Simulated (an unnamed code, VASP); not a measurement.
# One calculation of GaAs, two programs

```
Ga As
1.0
     0.00000    2.80169    2.80169
     2.80169    0.00000    2.80169
     2.80169    2.80169    0.00000
Ga As
1 1
Cartesian
  0.0000 0.0000 0.0000
  1.4008 1.4008 1.4008
```

Alike in both runs: task single point; functional LDA; k mesh 12 × 12 × 12; occupations gaussian, width 0.02 eV; no spin polarisation.

```csv
,VASP,unnamed code
version,VASP 6.6.1,unnamed code
potentials or method,"VASP PAW LDA potentials, release 64 (Ga_d, As)","scalar-relativistic, plane waves, PAW"
plane-wave cutoff (eV),500,420
valence electrons in the cell,18,28
```

The unnamed code gave:

```
gap on the k mesh at the Fermi level (eV) : 0.49
least direct gap on the mesh (eV)         : 0.49
pressure (GPa)                            : 0.0
```

Q: Which values does VASP return?

A: gap on the k mesh at the Fermi level (eV): 0.54; least direct gap on the mesh (eV): 0.54; pressure (GPa): 0.3.

LDA's correlation is that of Perdew and Zunger in VASP and of Perdew and Wang (1992) in the unnamed code. VASP's potentials hold 18 valence electrons a cell and the unnamed code's 28, so a difference there can come from the potentials and not from the codes.

How long it took:

|  | VASP | unnamed code |
| --- | --- | --- |
| wall time | not given | 18 s |
| run on | 1 core | 4 threads |
| processor | Intel Xeon 8481C | Intel Xeon at 2.5 GHz (Skylake/Cascade Lake) |
| launch command | `mpirun -np 1 vasp_std > vasp.out` | `dft run input.yaml --threads 4 --pin off --max-ram 8192MiB --backend cpu --events-out ev --progress --plain --runs-dir out` |

Each time is that of a single run on a host shared with other jobs, which can slow it. A run may also have computed things that aren't shown. The unnamed code was a development build.
